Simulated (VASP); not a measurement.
# NbP (I4_1md) in VASP: electric field gradients with PBE

Aim: the electric field gradients of NbP with PBE.

Program: VASP 6.6.1. These are calculated values, not measurements. Logs are shortened: lines on timing, memory, paths and dates and some standing lists are left out, and cuts for length are marked.

## (1) The cell of the first run

Symmetry: I4_1md, No. 109, tetragonal system. Conventional cell: a = 3.346 Å, b = 3.346 Å, c = 11.440 Å, α = 90.00°, β = 90.00°, γ = 90.00°. Nb (site symmetry 2mm) has 6 P at 2.54 to 2.55 Å and 8 Nb at 3.31 to 3.35 Å within 3.4 Å. Within 3.4 Å of P (site symmetry 2mm) lie 6 Nb at 2.54 to 2.55 Å and 8 P at 3.31 to 3.35 Å.

## (2) Electric field gradients, PBE

File INCAR:

```
PREC = Accurate
ENCUT = 520
EDIFF = 1E-8
ISMEAR = -1
SIGMA = 0.15
LREAL = F
LASPH = T
NELM = 60
ALGO = Normal
ISIF = 2
LWAVE = F
LCHARG = F
GGA = PE
LEFG = T
NBANDS = 26
```

File KPOINTS:

```
regular mesh
0
Gamma
  18 18 18
```

File POSCAR:

```
NbP
1.0
   -1.6732248416      1.6732248416      5.7198013274
    1.6732248416     -1.6732248416      5.7198013274
    1.6732248416      1.6732248416     -5.7198013274
Nb P
2 2
Direct
    0.7499829741      0.7499829741      0.0000000000
    0.4999829741      0.9999829741      0.5000000000
    0.3326456009      0.3326456009      0.0000000000
    0.0826456009      0.5826456009      0.5000000000
```

Potentials or basis: VASP PAW PBE potentials, release 64 (Nb_sv, P).

Run with:

```console
$ cat potpaw_PBE.64/Nb_sv/POTCAR potpaw_PBE.64/P/POTCAR > POTCAR
$ mpirun -np 1 vasp_std > vasp.out
```

OUTCAR:

```text
PREC = Accurate
   ENCUT = 520
   EDIFF = 1E-8
   ISMEAR = -1
   LREAL = F
   LASPH = T
   NELM = 60
   ISIF = 2
   GGA = PE

 ion  position               nearest neighbor table
   1  0.750  0.750  0.000-   4 2.54   4 2.54   3 2.55   3 2.55   3 2.55   3 2.55
   2  0.500  1.000  0.500-   3 2.54   3 2.54   4 2.55   4 2.55   4 2.55   4 2.55
   3  0.333  0.333  0.000-   2 2.54   2 2.54   1 2.55   1 2.55   1 2.55   1 2.55
   4  0.083  0.583  0.500-   1 2.54   1 2.54   2 2.55   2 2.55   2 2.55   2 2.55

  LATTYP: Found a body centered tetragonal cell.
 ALAT       =     3.3464496832
 C/A-ratio  =     3.4184296008

  Lattice vectors:

 A1 = (  -1.6732248416,   1.6732248416,   5.7198013274)
 A2 = (   1.6732248416,  -1.6732248416,   5.7198013274)
 A3 = (   1.6732248416,   1.6732248416,  -5.7198013274)

Analysis of symmetry for initial positions (statically):
=====================================================================
 Subroutine PRICEL returns:
 Original cell was already a primitive cell.

 Routine SETGRP: Setting up the symmetry group for a
 body centered tetragonal supercell.

 Subroutine GETGRP returns: Found  8 space group operations
 (whereof  4 operations were pure point group operations)
 out of a pool of 16 trial point group operations.

The static configuration has the point symmetry C_2v.
 The point group associated with its full space group is C_4v.

Analysis of symmetry for dynamics (positions and initial velocities):
=====================================================================
 Subroutine PRICEL returns:
 Original cell was already a primitive cell.

 Routine SETGRP: Setting up the symmetry group for a
 body centered tetragonal supercell.

 Subroutine GETGRP returns: Found  8 space group operations
 (whereof  4 operations were pure point group operations)
 out of a pool of 16 trial point group operations.

The dynamic configuration has the point symmetry C_2v.
 The point group associated with its full space group is C_4v.

 Subroutine INISYM returns: Found  8 space group operations
 (whereof  4 operations are pure point group operations),
 and found     1 'primitive' translations

----------------------------------------------------------------------------------------

                                     Primitive cell

  volume of cell :      64.0545

  direct lattice vectors                    reciprocal lattice vectors
    -1.673224842  1.673224842  5.719801327     0.000000000  0.298824155  0.087415624
     1.673224842 -1.673224842  5.719801327     0.298824155  0.000000000  0.087415624
     1.673224842  1.673224842 -5.719801327     0.298824155  0.298824155  0.000000000

  length of vectors
     6.189950724  6.189950724  6.189950724     0.311347663  0.311347663  0.422601173

  position of ions in fractional coordinates (direct lattice)
     0.749982974  0.749982974  0.000000000
     0.499982974  0.999982974  0.500000000
     0.332645601  0.332645601  0.000000000
     0.082645601  0.582645601  0.500000000

  ion indices of the primitive-cell ions
   primitive index   ion index
                 1           1
                 2           2
                 3           3
                 4           4

----------------------------------------------------------------------------------------

 KPOINTS: regular mesh

Automatic generation of k-mesh.
 Grid dimensions read from file:
 generate k-points for:   18   18   18

 Generating k-lattice:

  Cartesian coordinates                     Fractional coordinates (reciprocal lattice)
     0.000000000  0.016601342  0.004856424     0.055555556 -0.000000000  0.000000000
     0.016601342  0.000000000  0.004856424    -0.000000000  0.055555556  0.000000000
     0.016601342  0.016601342  0.000000000     0.000000000  0.000000000  0.055555556

  Length of vectors
     0.017297092  0.017297092  0.023477843

  Shift w.r.t. Gamma in fractional coordinates (k-lattice)
     0.000000000  0.000000000  0.000000000

 Subroutine IBZKPT returns following result:
 ===========================================

 Found    480 irreducible k-points:

 Following reciprocal coordinates:
            Coordinates               Weight
  0.000000  0.000000  0.000000      1.000000
  0.055556  0.000000 -0.000000      8.000000
  0.111111  0.000000 -0.000000      8.000000
  0.166667  0.000000 -0.000000      8.000000
  0.222222  0.000000 -0.000000      8.000000
  0.277778  0.000000 -0.000000      8.000000
[... 16 lines left out ...]
 -0.277778  0.055556  0.000000     16.000000
 -0.222222  0.055556  0.000000     16.000000
 [... further k-points ...]
   k-points           NKPTS =    480   k-points in BZ     NKDIM =    480   number of bands    NBANDS=     26
   number of dos      NEDOS =    301   number of ions     NIONS =      4
   total plane-waves  NPLWV = 110592
   dimension x,y,z NGX =    48 NGY =   48 NGZ =   48
   dimension x,y,z NGXF=    96 NGYF=   96 NGZF=   96
   ions per type =               2   2
   NGX,Y,Z   is equivalent  to a cutoff of  12.89, 12.89, 12.89 a.u.
   NGXF,Y,Z  is equivalent  to a cutoff of  25.78, 25.78, 25.78 a.u.
 SYSTEM =  unknown system
   PREC   = accura    normal or accurate (medium, high low for compatibility)
   ISTART =      0    job   : 0-new  1-cont  2-samecut
   ICHARG =      2    charge: 1-file 2-atom 10-const
   ISPIN  =      1    spin polarized calculation?
   LNONCOLLINEAR =      F non collinear calculations
   LSORBIT =      F    spin-orbit coupling
   LASPH  =      T    aspherical Exc in radial PAW
   ENCUT  =  520.0 eV  38.22 Ry    6.18 a.u.  11.51 11.51 11.51*2*pi/ulx,y,z
   NELM   =     60;   NELMIN=  2; NELMDL= -5     # of ELM steps
   EDIFF  = 0.1E-07   stopping-criterion for ELM
   LREAL  =      F    real-space projection
   EDIFFG = 0.1E-06   stopping-criterion for IOM
   NSW    =      0    number of steps for IOM
   IBRION =     -1    ionic relax: 0-MD 1-quasi-New 2-CG
   NFREE  =      0    steps in history (QN), initial steepest desc. (CG)
   ISIF   =      2    stress and relaxation
   ISYM   =      2    0-nonsym 1-usesym 2-fastsym
   POTIM  = 0.5000    time-step for ionic-motion
   TEBEG  =    0.0;   TEEND  =   0.0 temperature during run
   PSTRESS=    0.0 pullay stress
   NELECT =      36.0000    total number of electrons
   NUPDOWN=      -1.0000    fix difference up-down
   EMIN   =  10.00;   EMAX   =-10.00  energy-range for DOS
   EFERMI =   0.00;   METHOD = LEGACY
   ISMEAR =    -1;   SIGMA  =   0.15  broadening in eV -4-tet -1-fermi 0-gaus
   EFERMI_NEDOS =   21; number of points for ismear=-14 and -15
   IALGO  =     38    algorithm
   IMIX   =      4    mixing-type and parameters
     AMIX     =   0.40;   BMIX     =  1.00
     AMIX_MAG =   1.60;   BMIX_MAG =  1.00
  volume/ion in A,a.u.               =      16.01       108.07
  Fermi-wavevector in a.u.,A,eV,Ry     =   1.351012  2.553042 24.833802  1.825233
  Thomas-Fermi vector in A             =   2.478469
   LORBIT       =      0    0 simple, 1 ext, 2 COOP (PROOUT), +10 PAW based schemes
   GGA     = PE    functional components
   LHFCALC =     F    Hartree Fock is set to
   AEXX    =    0.0000 exact exchange contribution
   IVDW    =     0    specifies the selected vdW correction
   LEPSILON=     F    determine dielectric tensor
   LRPA    =     F    only Hartree local field effects (RPA)
 non-spin polarized calculation
  energy-cutoff  :      520.00
  volume of cell :       64.05
 maximum number of plane-waves:      1741
 NGX is ok and might be reduce to    48

 number of electron      36.0000000 magnetization

 Free energy of the ion-electron system (eV)
  ---------------------------------------------------
  ext. energy  EPLUGINS =         0.00000000
  ---------------------------------------------------
  free energy    TOTEN  =       -35.35009592 eV

  energy without entropy =      -35.26582144  energy(sigma->0) =      -35.30795868

 E-fermi :  10.6543     XC(G=0): -12.0148

 val. band max:       10.6493196292   @ k =  -0.0556  -0.4444   0.0556
 cond. band min:      10.6595925972   @ k =  -0.1111   0.3889   0.1111
 fundamental gap:      0.0102729680
 Fermi energy:        10.6543424266

 k-point     1 :       0.0000    0.0000    0.0000
  band No.  band energies     occupation
      1     -44.2882      2.00000
      2     -44.2499      2.00000
      3     -20.5575      2.00000
      4     -20.3497      2.00000
      5     -20.3497      2.00000
      6     -20.2115      2.00000
[... 685 lines left out ...]
     25      15.4201      0.00000
     26      16.2064      0.00000

 [... further k-points ...]
[... 5 lines left out ...]
  --------------------------------------------------------------------------------------
  -------------------------------------------------------------------------------------
  Total       -0.1578294     -0.1578294     -0.1468988      0.0000000      0.0000000      0.0000000
  in kB       -3.9477447     -3.9477447     -3.6743393      0.0000000      0.0000000      0.0000000
  external PRESSURE =      -3.8566096 kB  Pullay stress =       0.0000000 kB

 VOLUME and BASIS-vectors are now :
 -----------------------------------------------------------------------------
  energy-cutoff  :      520.00
  volume of cell :       64.05
      direct lattice vectors                 reciprocal lattice vectors
    -1.673224842  1.673224842  5.719801327     0.000000000  0.298824155  0.087415624
     1.673224842 -1.673224842  5.719801327     0.298824155  0.000000000  0.087415624
     1.673224842  1.673224842 -5.719801327     0.298824155  0.298824155  0.000000000

 POSITION                                       TOTAL-FORCE (eV/Angst)
 -----------------------------------------------------------------------------------
      0.00000      0.00000      8.57951         0.000000     -0.000000     -0.001699
      1.67322      0.00000      5.71961        -0.000000      0.000000     -0.001699
      0.00000      0.00000      3.80533         0.000000      0.000000      0.001699
      1.67322      0.00000      0.94543        -0.000000     -0.000000      0.001699
 -----------------------------------------------------------------------------------
    total drift:                                0.000000      0.000000      0.000195

  FREE ENERGIE OF THE ION-ELECTRON SYSTEM (eV)
  ---------------------------------------------------
  free  energy   TOTEN  =       -35.3500959229 eV

  energy  without entropy=      -35.2658214401  energy(sigma->0) =      -35.30795868

 Electric field gradients (V/A^2)
---------------------------------------------------------------------
 ion       V_xx      V_yy      V_zz      V_xy      V_xz      V_yz
---------------------------------------------------------------------
   1     -14.893     5.219     9.674    -0.001    -0.000    -0.000
   2       5.219   -14.893     9.674    -0.001    -0.000    -0.000
   3      -9.656    -2.612    12.268     0.000     0.000     0.000
   4      -2.612    -9.656    12.268     0.000     0.000     0.000
---------------------------------------------------------------------

 Electric field gradients after diagonalization (V/A^2)
 (convention: |V_zz| > |V_xx| > |V_yy|)
----------------------------------------------------------------------
 ion       V_xx      V_yy      V_zz     asymmetry (V_yy - V_xx)/ V_zz
----------------------------------------------------------------------
   1       9.674     5.219   -14.893       0.299
   2       9.674     5.219   -14.893       0.299
   3      -9.656    -2.612    12.268       0.574
   4      -9.656    -2.612    12.268       0.574
----------------------------------------------------------------------

           NMR quadrupolar parameters

 Cq : quadrupolar parameter    Cq=e*Q*V_zz/h
 eta: asymmetry parameters     (V_yy - V_xx)/ V_zz
 Q  : nuclear electric quadrupole moment in mb (millibarn)
----------------------------------------------------------------------
 ion       Cq(MHz)       eta       Q (mb)
----------------------------------------------------------------------
   1      -0.036       0.299       1.000
   2      -0.036       0.299       1.000
   3       0.030       0.574       1.000
   4       0.030       0.574       1.000
----------------------------------------------------------------------
```

Run time: 25 min. Hardware: 1 thread of AMD EPYC 9R45 (Zen 5), shared host; peak memory 0.79 GiB.

Results:

- Free energy: -35.3501 eV
- Pressure: -0.4 GPa
- Band gap on the k mesh: zero (bands 18 and 19 overlap by 0.15 eV)
- Largest electric field gradient by atom: Nb -14.9; P +12.3 V/Å²

Electric field gradients, principal values (V/Å²):
```
atom   least  middle  greatest (by size)
1 Nb   5.219   9.674             -14.893
2 Nb   5.219   9.674             -14.893
 3 P  -2.612  -9.656              12.268
 4 P  -2.612  -9.656              12.268
```

Caveat: without QUAD_EFG the Cq values of the log hold for a quadrupole moment of 1 mb, not for the nuclei.
